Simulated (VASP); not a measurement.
# CuSi16C16 (a cell with a defect) in VASP: single point with PBE

Aim: the single point of CuSi16C16 (a cell with a defect) with PBE.

All numbers are computed with VASP 6.6.1; they aren't measurements. Logs are shortened: lines on timing, memory, paths and dates and some standing lists are left out, and cuts for length are marked.

## Step 1: The cell of the first run

The cell holds a defect, 33 atoms: a = 7.586 Å, b = 7.586 Å, c = 7.586 Å, α = 109.47°, β = 109.47°, γ = 109.47°.

## Step 2: Single point, PBE

Input file INCAR:

```
SYSTEM = CuSi16C16
  PREC = Accurate
  ENCUT = 520
  EDIFF = 1E-6
  ISMEAR = -1
  SIGMA = 0.01
  LREAL = Auto
  LASPH = .True.
  NELM = 120
  ALGO = Normal
  ISIF = 2
  LWAVE = .False.
  LCHARG = .True.
  GGA = PE
  LELF = .True.
  LVHAR = .True.
  NBANDS = 92
  NELECT = 138.0
  GGA_COMPAT = .False.
```

Input file KPOINTS:

```
regular mesh
0
Gamma
  1 1 1
  0 0 0
```

Input file POSCAR:

```
CuSi16C16
1.0
   -4.3797050000      4.3797050000     -4.3797050000
    4.3797050000      4.3797050000      4.3797050000
    4.3797050000     -4.3797050000     -4.3797050000
Si C Cu
16 16 1
Direct
    0.0000592506     -0.0074993635      0.7419304497
    0.0000497750      0.2525393834      0.4984808338
    0.0000407562      0.5185810460      0.2727712255
    0.0000486334      0.7547365633      0.0044501856
    0.2485925422      0.0028627499      0.5038784576
    0.2591247584      0.2538685825      0.2634763072
    0.2719485673      0.5221397332      0.0033217991
    0.2513627059      0.7542050207      0.7549389742
    0.5002640589      0.0036753617      0.2531542650
    0.4977297558      0.2526489798      0.0045143451
    0.4998421127      0.5034619912      0.7529411227
    0.5023791557      0.7549846394      0.5068413284
    0.7409890620     -0.0051971537      0.0044033788
    0.7281694772      0.2502603486      0.7314675303
    0.7487345609      0.5029004237      0.5036323223
    0.7515197941      0.7543321982      0.2553508741
    0.0000584514      0.0029467738      0.0040733337
    0.0000691827      0.2495161204      0.7359406627
    0.0000456652      0.5034155268      0.5094647927
    0.0000546840      0.7571346700      0.2543191836
    0.2526251197      0.0027526968      0.7542758017
    0.2506011250      0.2527162218      0.5053775311
    0.2612033231      0.5124528935      0.2665129272
    0.2502721074      0.7587114886      0.0042344176
    0.4929091115     -0.0038832524      0.4973255048
    0.5016595867      0.2529392961      0.2544569783
    0.5072221759      0.5032699691      0.0044789546
    0.4984496673      0.7513369051      0.7528519615
    0.7494978543      0.0021669268      0.2548230988
    0.7389171188      0.2513105335      0.0053471638
    0.7498285843      0.5084925811      0.7540157385
    0.7474812801      0.7501993856      0.5017170106
    0.0000784299      0.2841827246     -0.0049366339
```

Potentials or basis: VASP PAW PBE potentials, release 64 (Si, C, Cu).

On the command line:

```bash
> cat potpaw_PBE.64/Si/POTCAR potpaw_PBE.64/C/POTCAR potpaw_PBE.64/Cu/POTCAR > POTCAR
> mpirun -np 1 vasp_gam > vasp.out
```

OUTCAR:

```text
SYSTEM = CuSi16C16
   PREC = Accurate
   ENCUT = 520
   EDIFF = 1E-6
   ISMEAR = -1
   LREAL = Auto
   LASPH = .True.
   NELM = 120
   ISIF = 2
   GGA = PE
   NELECT = 138.0

 ion  position               nearest neighbor table
   1  0.000  0.993  0.742-  32 1.86  21 1.86  17 1.96  18 1.97  33 2.40  16 3.01   5 3.01   8 3.03
                            15 3.03  10 3.08  12 3.08   4 3.10   2 3.12
   2  0.000  0.253  0.498-  18 1.81  19 1.88  22 1.88  29 1.88   3 3.05  13 3.06   6 3.06  16 3.09
                             5 3.09   9 3.10  11 3.10   8 3.11  15 3.11   1 3.12   7 3.13  14 3.13
   3  0.000  0.519  0.273-  19 1.84  20 1.86  30 2.01  23 2.01  33 2.26  15 2.99   8 2.99  16 3.00
                             5 3.00   2 3.05  10 3.11  12 3.11   4 3.13
   4  0.000  0.755  0.004-  17 1.88  31 1.89  24 1.89  20 1.89  13 3.09   6 3.09   5 3.09  16 3.09
                            11 3.10   9 3.10   1 3.10  15 3.10   8 3.10   3 3.13  14 3.13   7 3.13
   5  0.249  0.003  0.504-  20 1.88  22 1.89  25 1.89  21 1.89  14 2.97   3 3.00   1 3.01   6 3.04
                            16 3.08   2 3.09   4 3.09   8 3.10  11 3.10  10 3.10  12 3.11   9 3.11
   6  0.259  0.254  0.263-  22 1.86  26 1.87  17 1.95  23 1.95  33 2.45  11 3.03  15 3.03   9 3.04
                             5 3.04   2 3.06  10 3.08   4 3.09  12 3.10
   7  0.272  0.522  0.003-  27 1.83  24 1.85  23 2.05  18 2.05  33 2.21  11 2.96  16 2.97   8 2.98
                             9 2.99  10 3.07  12 3.12   4 3.13   2 3.13
   8  0.251  0.754  0.755-  24 1.88  21 1.88  28 1.89  19 1.89   7 2.98   3 2.99  13 3.03   1 3.03
                             9 3.09  10 3.09  12 3.09  11 3.09   5 3.10   4 3.10   2 3.11  15 3.11
   9  0.500  0.004  0.253-  24 1.88  26 1.88  29 1.89  25 1.89  14 2.96   7 2.99  13 3.03   6 3.04
[... 17 lines left out ...]
  19  0.000  0.503  0.509-   3 1.84   2 1.88   8 1.89  15 1.89
  20  0.000  0.757  0.254-   3 1.86   5 1.88  16 1.88   4 1.89
  21  0.253  0.003  0.754-   1 1.86   8 1.88  10 1.88   5 1.89
  22  0.251  0.253  0.505-   6 1.86   2 1.88   5 1.89  11 1.89
  23  0.261  0.512  0.267-  12 1.83  33 1.94   6 1.95   3 2.01   7 2.05
  24  0.250  0.759  0.004-   7 1.85   9 1.88   8 1.88   4 1.89
  25  0.493  0.996  0.497-  14 1.83  12 1.88   5 1.89   9 1.89
  26  0.502  0.253  0.254-   6 1.87   9 1.88  10 1.89  15 1.89
  27  0.507  0.503  0.004-   7 1.83  10 1.88  16 1.89  11 1.89
  28  0.498  0.751  0.753-  13 1.87  11 1.88  12 1.89   8 1.89
  29  0.749  0.002  0.255-  13 1.86   2 1.88  16 1.89   9 1.89
  30  0.739  0.251  0.005-  10 1.83  33 1.94  13 1.95   3 2.01  14 2.05
  31  0.750  0.508  0.754-  14 1.85  11 1.88  15 1.88   4 1.89
  32  0.747  0.750  0.502-   1 1.86  15 1.88  12 1.88  16 1.89
  33  0.000  0.284  0.995-  18 1.89  23 1.94  30 1.94  17 2.16   7 2.21  14 2.21   3 2.26   1 2.40
                             6 2.45  13 2.45

  LATTYP: Found a body centered cubic cell.
 ALAT       =     8.7594100000

  Lattice vectors:

 A1 = (  -4.3797050000,   4.3797050000,  -4.3797050000)
 A2 = (   4.3797050000,   4.3797050000,   4.3797050000)
 A3 = (   4.3797050000,  -4.3797050000,  -4.3797050000)

Analysis of symmetry for initial positions (statically):
=====================================================================
 Subroutine PRICEL returns:
 Original cell was already a primitive cell.

 Routine SETGRP: Setting up the symmetry group for a
 body centered cubic supercell.

 Subroutine GETGRP returns: Found  1 space group operations
 (whereof  1 operations were pure point group operations)
 out of a pool of 48 trial point group operations.

The static configuration has the point symmetry C_1 .

Analysis of symmetry for dynamics (positions and initial velocities):
=====================================================================
 Subroutine PRICEL returns:
 Original cell was already a primitive cell.

 Routine SETGRP: Setting up the symmetry group for a
 body centered cubic supercell.

 Subroutine GETGRP returns: Found  1 space group operations
 (whereof  1 operations were pure point group operations)
 out of a pool of 48 trial point group operations.

The dynamic configuration has the point symmetry C_1 .

 Subroutine INISYM returns: Found  1 space group operations
 (whereof  1 operations are pure point group operations),
 and found     1 'primitive' translations

----------------------------------------------------------------------------------------

                                     Primitive cell

  volume of cell :     336.0428

  direct lattice vectors                    reciprocal lattice vectors
    -4.379705000  4.379705000 -4.379705000     0.000000000  0.114162940 -0.114162940
[... 78 lines left out ...]

 KPOINTS: regular mesh

Automatic generation of k-mesh.
 Grid dimensions read from file:
 generate k-points for:    1    1    1

 Generating k-lattice:

  Cartesian coordinates                     Fractional coordinates (reciprocal lattice)
     0.000000000  0.114162940 -0.114162940     1.000000000  0.000000000  0.000000000
     0.114162940  0.114162940  0.000000000     0.000000000  1.000000000  0.000000000
     0.114162940  0.000000000 -0.114162940     0.000000000  0.000000000  1.000000000

  Length of vectors
     0.161450778  0.161450778  0.161450778

  Shift w.r.t. Gamma in fractional coordinates (k-lattice)
     0.000000000  0.000000000  0.000000000

 Subroutine IBZKPT returns following result:
 ===========================================

 Found      1 irreducible k-points:

 Following reciprocal coordinates:
            Coordinates               Weight
  0.000000  0.000000  0.000000      1.000000
   k-points           NKPTS =      1   k-points in BZ     NKDIM =      1   number of bands    NBANDS=     92
   number of dos      NEDOS =    301   number of ions     NIONS =     33
   total plane-waves  NPLWV = 175616
   dimension x,y,z NGX =    56 NGY =   56 NGZ =   56
   dimension x,y,z NGXF=   112 NGYF=  112 NGZF=  112
   ions per type =              16  16   1
   NGX,Y,Z   is equivalent  to a cutoff of  12.27, 12.27, 12.27 a.u.
   NGXF,Y,Z  is equivalent  to a cutoff of  24.55, 24.55, 24.55 a.u.
 SYSTEM =  CuSi16C16
   PREC   = accura    normal or accurate (medium, high low for compatibility)
   ISTART =      0    job   : 0-new  1-cont  2-samecut
   ICHARG =      2    charge: 1-file 2-atom 10-const
   ISPIN  =      1    spin polarized calculation?
   LNONCOLLINEAR =      F non collinear calculations
   LSORBIT =      F    spin-orbit coupling
   LASPH  =      T    aspherical Exc in radial PAW
   ENCUT  =  520.0 eV  38.22 Ry    6.18 a.u.  14.10 14.10 14.10*2*pi/ulx,y,z
   NELM   =    120;   NELMIN=  2; NELMDL= -5     # of ELM steps
   EDIFF  = 0.1E-05   stopping-criterion for ELM
   LREAL  =      T    real-space projection
   EDIFFG = 0.1E-04   stopping-criterion for IOM
   NSW    =      0    number of steps for IOM
   IBRION =     -1    ionic relax: 0-MD 1-quasi-New 2-CG
   NFREE  =      0    steps in history (QN), initial steepest desc. (CG)
   ISIF   =      2    stress and relaxation
   ISYM   =      2    0-nonsym 1-usesym 2-fastsym
   POTIM  = 0.5000    time-step for ionic-motion
   TEBEG  =    0.0;   TEEND  =   0.0 temperature during run
   PSTRESS=    0.0 pullay stress
   NELECT =     138.0000    total number of electrons
   NUPDOWN=      -1.0000    fix difference up-down
   EMIN   =  10.00;   EMAX   =-10.00  energy-range for DOS
   EFERMI =   0.00;   METHOD = LEGACY
   ISMEAR =    -1;   SIGMA  =   0.01  broadening in eV -4-tet -1-fermi 0-gaus
   EFERMI_NEDOS =   21; number of points for ismear=-14 and -15
   IALGO  =     38    algorithm
   IMIX   =      4    mixing-type and parameters
     AMIX     =   0.40;   BMIX     =  1.00
     AMIX_MAG =   1.60;   BMIX_MAG =  1.00
  volume/ion in A,a.u.               =      10.18        68.72
  Fermi-wavevector in a.u.,A,eV,Ry     =   1.216848  2.299509 20.146406  1.480719
  Thomas-Fermi vector in A             =   2.352188
   LORBIT       =      0    0 simple, 1 ext, 2 COOP (PROOUT), +10 PAW based schemes
   GGA     = PE    functional components
   LHFCALC =     F    Hartree Fock is set to
   AEXX    =    0.0000 exact exchange contribution
   IVDW    =     0    specifies the selected vdW correction
   LEPSILON=     F    determine dielectric tensor
   LRPA    =     F    only Hartree local field effects (RPA)
 non-spin polarized calculation
  energy-cutoff  :      520.00
  volume of cell :      336.04
 maximum number of plane-waves:      4475
   NGX = 29   NGY = 29   NGZ = 29

 number of electron     138.0000000 magnetization

 Free energy of the ion-electron system (eV)
  ---------------------------------------------------
  ext. energy  EPLUGINS =         0.00000000
  ---------------------------------------------------
  free energy    TOTEN  =      -245.74436464 eV

  energy without entropy =     -245.74436464  energy(sigma->0) =     -245.74436464

 E-fermi :   8.8191     XC(G=0): -11.4404

 val. band max:        8.5622190373   @ k =   0.0000   0.0000   0.0000
 cond. band min:       9.7806105796   @ k =   0.0000   0.0000   0.0000
 fundamental gap:      1.2183915423
 Fermi energy:         8.8191050628

 k-point     1 :       0.0000    0.0000    0.0000
  band No.  band energies     occupation
      1      -7.0876      2.00000
      2      -4.3970      2.00000
      3      -4.1781      2.00000
      4      -4.1726      2.00000
      5      -4.1507      2.00000
      6      -4.1379      2.00000
[... 73 lines left out ...]
     80      13.6439      0.00000
     81      13.6783      0.00000
 [bands above 81 left out]

------------------------ aborting loop because EDIFF is reached ----------------------------------------

  FORCE on cell =-STRESS in cart. coord.  units (eV):
  Direction    XX          YY          ZZ          XY          YZ          ZX
  --------------------------------------------------------------------------------------
  -------------------------------------------------------------------------------------
  Total        5.1831129      5.2077522      5.2091250     -1.5015941     -0.6797010     -1.4993461
  in kB       24.7119309     24.8294057     24.8359510     -7.1592670     -3.2406632     -7.1485490
  external PRESSURE =      24.7924292 kB  Pullay stress =       0.0000000 kB

 VOLUME and BASIS-vectors are now :
 -----------------------------------------------------------------------------
  energy-cutoff  :      520.00
  volume of cell :      336.04
      direct lattice vectors                 reciprocal lattice vectors
    -4.379705000  4.379705000 -4.379705000     0.000000000  0.114162940 -0.114162940
     4.379705000  4.379705000  4.379705000     0.114162940  0.114162940  0.000000000
     4.379705000 -4.379705000 -4.379705000     0.114162940  0.000000000 -0.114162940

 POSITION                                       TOTAL-FORCE (eV/Angst)
 -----------------------------------------------------------------------------------
      7.59604      1.09768      1.09716        -0.016269      0.043327      0.043587
      3.28903     -1.07693     -1.07737         0.026871      0.030580      0.030772
      3.46571      1.07675      1.07640        -0.024839      0.172584      0.170768
      3.32480      3.28625      3.28582        -0.011273      0.026051      0.025195
      1.13062     -1.10554     -3.28306        -0.005693      0.050589      0.001887
      1.13093      1.09281     -1.17697        -0.020074      0.083813     -0.138051
[... 25 lines left out ...]
      2.20928      4.36203     -2.18547        -0.013741      0.043541      0.031872
      5.60238     -3.11310     -3.11379        -0.379342     -1.116116     -1.115281
 -----------------------------------------------------------------------------------
    total drift:                               -0.128734      0.035669      0.041281

  FREE ENERGIE OF THE ION-ELECTRON SYSTEM (eV)
  ---------------------------------------------------
  free  energy   TOTEN  =      -245.7443646355 eV

  energy  without entropy=     -245.7443646355  energy(sigma->0) =     -245.74436464
```

Run time: 1.9 min. Hardware: 1 thread of Intel Xeon 8481C, shared host; peak memory 0.4 GiB.

Results:

```yaml
Free_energy: -245.7444 eV
Largest_force: 1.623 eV/Å
```

Forces in eV/Å, atoms in the order of the input:
```
Si  -0.016  0.043  0.044
Si   0.027  0.031  0.031
Si  -0.025  0.173  0.171
Si  -0.011  0.026  0.025
Si  -0.006  0.051  0.002
Si  -0.020  0.084 -0.138
Si   0.104 -0.150  0.136
Si   0.002  0.000  0.063
Si   0.013 -0.003  0.004
Si   0.017  0.033  0.062
Si   0.014  0.005 -0.003
Si   0.016  0.062  0.032
Si  -0.021 -0.138  0.084
Si   0.102  0.137 -0.149
Si   0.001  0.063 -0.001
Si  -0.006  0.003  0.051
C   -0.067  0.007  0.008
C    0.043  0.060  0.060
C   -0.030  0.082  0.083
C    0.016  0.089  0.089
C   -0.012  0.032  0.044
C    0.019  0.019  0.004
C    0.053  0.120  0.054
C    0.022  0.010  0.050
C    0.073  0.106 -0.043
C   -0.042  0.074 -0.007
C    0.074 -0.044  0.106
C   -0.042 -0.006  0.073
C    0.019  0.003  0.021
C    0.054  0.053  0.119
C    0.022  0.051  0.008
C   -0.014  0.044  0.032
Cu  -0.379 -1.116 -1.115
```

Caveat: the k points lie up to 1.01 Å⁻¹ apart, too coarse for converged energies, forces and pressures; the cell carries a net charge on a neutralising background, which shifts energy and pressure; the cell is charged against a uniform background, so pressure and absolute levels hang on convention.
